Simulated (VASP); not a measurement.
# CaF2 in VASP: single point with PBE

Aim: the single point of CaF2 with PBE.

Everything below comes from runs of VASP 6.6.1. Logs are shortened: lines on timing, memory, paths and dates and some standing lists are left out, and cuts for length are marked.

## 1. The cell of the first run

The cell holds a slab with vacuum, 12 atoms: a = 5.463 Å, b = 5.463 Å, c = 17.097 Å, α = 90.00°, β = 90.00°, γ = 90.00°.

## 2. Single point, PBE

The input, INCAR:

```
ALGO = Normal ; EDIFF = 1E-6
ENCUT = 520 ; GGA = PE
GGA_COMPAT = False ; ISIF = 2
ISMEAR = -1 ; LASPH = True
LCHARG = False ; LREAL = False
LWAVE = False ; NBANDS = 60
NELM = 120 ; NELMDL = -8
PREC = Accurate ; SIGMA = 0.002
```

The input, KPOINTS:

```
k-points
0
Gamma
  2 2 1
```

The input, POSCAR:

```
CaF2
1.0
    5.4632090000      0.0000000000      0.0000000000
    0.0000000000      5.4632090000      0.0000000000
    0.0000000000      0.0000000000     17.0974070000
Ca F
4 8
Direct
    0.0000000000      0.0000000000      0.0584884012
    0.1056521909      0.5663521202      0.2256482518
    0.4953132857      0.0419899733      0.2511784389
    0.4999991763      0.4999991763      0.0584884012
    0.2127870268      0.8271512219      0.3068710945
    0.3991793102      0.3885811434      0.2797266276
    0.3040337648      0.2627576576      0.1278088543
    0.2586941118      0.7694012805      0.1305578091
    1.1174567914      0.6493985495     -0.0042930486
    0.6150780613      0.1328889303      0.0084866670
    0.8575179899      0.1250730111      0.1898007107
    0.7374969546      0.6402830278      0.1517598546
```

Potentials or basis: VASP PAW PBE potentials, release 64 (Ca_sv, F).

On the command line:

```console
$ cat potpaw_PBE.64/Ca_sv/POTCAR potpaw_PBE.64/F/POTCAR > POTCAR
$ mpirun -np 1 vasp_std > vasp.out
```

OUTCAR:

```text
EDIFF = 1E-6
   ENCUT = 520
   GGA = PE
   ISIF = 2
   ISMEAR = -1
   LASPH = True
   LREAL = False
   NELM = 120
   NELMDL = -8
   PREC = Accurate

 ion  position               nearest neighbor table
   1  0.000  0.000  0.058-   8 2.26   9 2.29  10 2.38  11 2.47   7 2.49
   2  0.106  0.566  0.226-   5 2.07   6 2.09   8 2.14  12 2.41
   3  0.495  0.042  0.251-   6 2.02   5 2.16  11 2.29
   4  0.500  0.500  0.058-   7 2.06  12 2.19  10 2.27   8 2.33   9 2.49
   5  0.213  0.827  0.307-   2 2.07   3 2.16
   6  0.399  0.389  0.280-   3 2.02   2 2.09
   7  0.304  0.263  0.128-   4 2.06   1 2.49
   8  0.259  0.769  0.131-   2 2.14   1 2.26   4 2.33
   9  0.117  0.649  0.996-   1 2.29   4 2.49
  10  0.615  0.133  0.008-   4 2.27   1 2.38
  11  0.858  0.125  0.190-   3 2.29   1 2.47
  12  0.737  0.640  0.152-   4 2.19   2 2.41

  LATTYP: Found a simple tetragonal cell.
 ALAT       =     5.4632090000
 C/A-ratio  =     3.1295538941

  Lattice vectors:

 A1 = (   5.4632090000,   0.0000000000,   0.0000000000)
 A2 = (   0.0000000000,   5.4632090000,   0.0000000000)
 A3 = (   0.0000000000,   0.0000000000,  17.0974070000)

Analysis of symmetry for initial positions (statically):
=====================================================================
 Subroutine PRICEL returns:
 Original cell was already a primitive cell.

 Routine SETGRP: Setting up the symmetry group for a
 simple tetragonal supercell.

 Subroutine GETGRP returns: Found  1 space group operations
 (whereof  1 operations were pure point group operations)
 out of a pool of 16 trial point group operations.

The static configuration has the point symmetry C_1 .

Analysis of symmetry for dynamics (positions and initial velocities):
=====================================================================
 Subroutine PRICEL returns:
 Original cell was already a primitive cell.

 Routine SETGRP: Setting up the symmetry group for a
 simple tetragonal supercell.

 Subroutine GETGRP returns: Found  1 space group operations
 (whereof  1 operations were pure point group operations)
 out of a pool of 16 trial point group operations.

The dynamic configuration has the point symmetry C_1 .

 Subroutine INISYM returns: Found  1 space group operations
 (whereof  1 operations are pure point group operations),
 and found     1 'primitive' translations

----------------------------------------------------------------------------------------

                                     Primitive cell

  volume of cell :     510.3004

  direct lattice vectors                    reciprocal lattice vectors
     5.463209000  0.000000000  0.000000000     0.183042604  0.000000000  0.000000000
     0.000000000  5.463209000  0.000000000     0.000000000  0.183042604  0.000000000
     0.000000000  0.000000000 17.097407000     0.000000000  0.000000000  0.058488401

  length of vectors
     5.463209000  5.463209000 17.097407000     0.183042604  0.183042604  0.058488401

  position of ions in fractional coordinates (direct lattice)
     0.000000000  0.000000000  0.058488401
     0.105652191  0.566352120  0.225648252
     0.495313286  0.041989973  0.251178439
     0.499999176  0.499999176  0.058488401
     0.212787027  0.827151222  0.306871095
     0.399179310  0.388581143  0.279726628
     0.304033765  0.262757658  0.127808854
     0.258694112  0.769401280  0.130557809
     0.117456791  0.649398549  0.995706951
     0.615078061  0.132888930  0.008486667
     0.857517990  0.125073011  0.189800711
     0.737496955  0.640283028  0.151759855

  ion indices of the primitive-cell ions
   primitive index   ion index
                 1           1
                 2           2
                 3           3
                 4           4
                 5           5
                 6           6
                 7           7
                 8           8
                 9           9
                10          10
                11          11
                12          12

----------------------------------------------------------------------------------------

 KPOINTS: k-points

Automatic generation of k-mesh.
 Grid dimensions read from file:
 generate k-points for:    2    2    1

 Generating k-lattice:

  Cartesian coordinates                     Fractional coordinates (reciprocal lattice)
     0.091521302  0.000000000  0.000000000     0.500000000  0.000000000  0.000000000
     0.000000000  0.091521302  0.000000000     0.000000000  0.500000000  0.000000000
     0.000000000  0.000000000  0.058488401     0.000000000  0.000000000  1.000000000

  Length of vectors
     0.091521302  0.091521302  0.058488401

  Shift w.r.t. Gamma in fractional coordinates (k-lattice)
     0.000000000  0.000000000  0.000000000

 Subroutine IBZKPT returns following result:
 ===========================================

 Found      4 irreducible k-points:

 Following reciprocal coordinates:
            Coordinates               Weight
  0.000000  0.000000  0.000000      1.000000
  0.500000  0.000000  0.000000      1.000000
  0.000000  0.500000  0.000000      1.000000
  0.500000  0.500000  0.000000      1.000000
   k-points           NKPTS =      4   k-points in BZ     NKDIM =      4   number of bands    NBANDS=     60
   number of dos      NEDOS =    301   number of ions     NIONS =     12
   total plane-waves  NPLWV = 225792
   dimension x,y,z NGX =    42 NGY =   42 NGZ =  128
   dimension x,y,z NGXF=    84 NGYF=   84 NGZF=  256
   ions per type =               4   8
   NGX,Y,Z   is equivalent  to a cutoff of  12.78, 12.78, 12.45 a.u.
   NGXF,Y,Z  is equivalent  to a cutoff of  25.56, 25.56, 24.89 a.u.
 SYSTEM =  unknown system
   PREC   = accura    normal or accurate (medium, high low for compatibility)
   ISTART =      0    job   : 0-new  1-cont  2-samecut
   ICHARG =      2    charge: 1-file 2-atom 10-const
   ISPIN  =      1    spin polarized calculation?
   LNONCOLLINEAR =      F non collinear calculations
   LSORBIT =      F    spin-orbit coupling
   LASPH  =      T    aspherical Exc in radial PAW
   ENCUT  =  520.0 eV  38.22 Ry    6.18 a.u.  10.16 10.16 31.79*2*pi/ulx,y,z
   NELM   =    120;   NELMIN=  2; NELMDL= -8     # of ELM steps
   EDIFF  = 0.1E-05   stopping-criterion for ELM
   LREAL  =      F    real-space projection
   EDIFFG = 0.1E-04   stopping-criterion for IOM
   NSW    =      0    number of steps for IOM
   IBRION =     -1    ionic relax: 0-MD 1-quasi-New 2-CG
   NFREE  =      0    steps in history (QN), initial steepest desc. (CG)
   ISIF   =      2    stress and relaxation
   ISYM   =      2    0-nonsym 1-usesym 2-fastsym
   POTIM  = 0.5000    time-step for ionic-motion
   TEBEG  =    0.0;   TEEND  =   0.0 temperature during run
   PSTRESS=    0.0 pullay stress
   NELECT =      96.0000    total number of electrons
   NUPDOWN=      -1.0000    fix difference up-down
   EMIN   =  10.00;   EMAX   =-10.00  energy-range for DOS
   EFERMI =   0.00;   METHOD = LEGACY
   ISMEAR =    -1;   SIGMA  =   0.00  broadening in eV -4-tet -1-fermi 0-gaus
   EFERMI_NEDOS =   21; number of points for ismear=-14 and -15
   IALGO  =     38    algorithm
   IMIX   =      4    mixing-type and parameters
     AMIX     =   0.40;   BMIX     =  1.00
     AMIX_MAG =   1.60;   BMIX_MAG =  1.00
  volume/ion in A,a.u.               =      42.53       286.97
  Fermi-wavevector in a.u.,A,eV,Ry     =   0.938044  1.772646 11.972131  0.879927
  Thomas-Fermi vector in A             =   2.065216
   LORBIT       =      0    0 simple, 1 ext, 2 COOP (PROOUT), +10 PAW based schemes
   GGA     = PE    functional components
   LHFCALC =     F    Hartree Fock is set to
   AEXX    =    0.0000 exact exchange contribution
   IVDW    =     0    specifies the selected vdW correction
   LEPSILON=     F    determine dielectric tensor
   LRPA    =     F    only Hartree local field effects (RPA)
 non-spin polarized calculation
  energy-cutoff  :      520.00
  volume of cell :      510.30
 maximum number of plane-waves:     13764
 NGX is ok and might be reduce to    42
   NGX = 21   NGY = 21   NGZ = 63

 number of electron      96.0000019 magnetization

 Free energy of the ion-electron system (eV)
  ---------------------------------------------------
  ext. energy  EPLUGINS =         0.00000000
  ---------------------------------------------------
  free energy    TOTEN  =       -64.60354629 eV

  energy without entropy =      -64.60354629  energy(sigma->0) =      -64.60354629

 E-fermi :  -4.8817     XC(G=0):  -3.9109

 val. band max:       -5.0361770764   @ k =   0.5000   0.5000   0.0000
 cond. band min:       0.0993633212   @ k =   0.0000   0.0000   0.0000
 fundamental gap:      5.1355403976
 Fermi energy:        -4.8816531110

 k-point     1 :       0.0000    0.0000    0.0000
  band No.  band energies     occupation
      1     -42.7302      2.00000
      2     -42.5445      2.00000
      3     -41.9688      2.00000
      4     -41.8831      2.00000
      5     -26.1602      2.00000
      6     -26.0342      2.00000
[... 52 lines left out ...]
     59       3.0606      0.00000
     60       3.2257      0.00000

 k-point     2 :       0.5000    0.0000    0.0000
  band No.  band energies     occupation
      1     -42.7300      2.00000
      2     -42.5444      2.00000
      3     -41.9686      2.00000
      4     -41.8834      2.00000
      5     -26.1519      2.00000
      6     -26.0289      2.00000
[... 52 lines left out ...]
     59       3.1455      0.00000
     60       3.1657      0.00000

 k-point     3 :       0.0000    0.5000    0.0000
  band No.  band energies     occupation
      1     -42.7300      2.00000
      2     -42.5439      2.00000
      3     -41.9689      2.00000
      4     -41.8837      2.00000
      5     -26.1905      2.00000
      6     -25.9564      2.00000
[... 52 lines left out ...]
     59       3.0900      0.00000
     60       3.1678      0.00000

 k-point     4 :       0.5000    0.5000    0.0000
  band No.  band energies     occupation
      1     -42.7300      2.00000
      2     -42.5438      2.00000
      3     -41.9686      2.00000
      4     -41.8839      2.00000
      5     -26.1993      2.00000
      6     -25.9674      2.00000
[... 52 lines left out ...]
     59       3.1070      0.00000
     60       3.2141      0.00000

------------------------ aborting loop because EDIFF is reached ----------------------------------------

  FORCE on cell =-STRESS in cart. coord.  units (eV):
  Direction    XX          YY          ZZ          XY          YZ          ZX
  --------------------------------------------------------------------------------------
  -------------------------------------------------------------------------------------
  Total       -2.2948785      2.5611824     -1.7262023      1.4622855     -0.9032300     -1.4932525
  in kB       -7.2051728      8.0412803     -5.4197144      4.5911013     -2.8358487     -4.6883276
  external PRESSURE =      -1.5278690 kB  Pullay stress =       0.0000000 kB

 VOLUME and BASIS-vectors are now :
 -----------------------------------------------------------------------------
  energy-cutoff  :      520.00
  volume of cell :      510.30
      direct lattice vectors                 reciprocal lattice vectors
     5.463209000  0.000000000  0.000000000     0.183042604  0.000000000  0.000000000
     0.000000000  5.463209000  0.000000000     0.000000000  0.183042604  0.000000000
     0.000000000  0.000000000 17.097407000     0.000000000  0.000000000  0.058488401

 POSITION                                       TOTAL-FORCE (eV/Angst)
 -----------------------------------------------------------------------------------
      0.00000      0.00000      1.00000        -0.090512     -0.236499      0.560535
      0.57720      3.09410      3.85800        -1.783415     -1.126880     -1.185404
      2.70600      0.22940      4.29450         0.626674     -0.675435     -1.561823
      2.73160      2.73160      1.00000        -0.077513      0.664563     -0.935676
      1.16250      4.51890      5.24670         0.027662      0.808313      0.543161
      2.18080      2.12290      4.78260         0.528444      0.203881      0.900159
      1.66100      1.43550      2.18520        -0.924047     -0.646279      0.655570
      1.41330      4.20340      2.23220         0.440011      0.536542      0.509068
      0.64169      3.54780     17.02401        -0.017213      0.124894      0.072362
      3.36030      0.72600      0.14510         0.822787      0.012651      0.272416
      4.68480      0.68330      3.24510        -0.083149      0.085621      0.150250
      4.02910      3.49800      2.59470         0.530272      0.248628      0.019382
 -----------------------------------------------------------------------------------
    total drift:                               -0.000251     -0.000489     -0.002719

  FREE ENERGIE OF THE ION-ELECTRON SYSTEM (eV)
  ---------------------------------------------------
  free  energy   TOTEN  =       -64.6035462930 eV

  energy  without entropy=      -64.6035462930  energy(sigma->0) =      -64.60354629
```

Wall time 6.8 min (1 thread of Intel Xeon (Emerald Rapids), shared host); peak memory 0.53 GiB.

What came out:

```
Free energy            : -64.6035 eV
Largest force          : 2.420 eV/Å
Band gap on the k mesh : 5.14 eV (least direct gap 5.16 eV)
```

Forces on the atoms (eV/Å):
```
Ca  -0.091 -0.236  0.561
Ca  -1.783 -1.127 -1.185
Ca   0.627 -0.675 -1.562
Ca  -0.078  0.665 -0.936
F    0.028  0.808  0.543
F    0.528  0.204  0.900
F   -0.924 -0.646  0.656
F    0.440  0.537  0.509
F   -0.017  0.125  0.072
F    0.823  0.013  0.272
F   -0.083  0.086  0.150
F    0.530  0.249  0.019
```

Levels at points of the mesh, in eV from the valence-band top:
```csv
k point,band 46,band 47,band 48,band 49,band 50,band 51
"(0.00, 0.00, 0.00)",-0.31,-0.25,-0.02,5.14,5.77,7.13
"(0.50, 0.00, 0.00)",-0.34,-0.27,-0.01,6.03,6.52,6.94
"(0.00, 0.50, 0.00)",-0.48,-0.34,-0.01,6.24,6.48,6.64
"(0.50, 0.50, 0.00)",-0.46,-0.29,0.00,6.60,6.83,6.90
```

Caveat: the k points lie up to 0.58 Å⁻¹ apart; the atoms stand as in a frame of molecular dynamics; there is no dipole correction, which matters where the two faces differ.
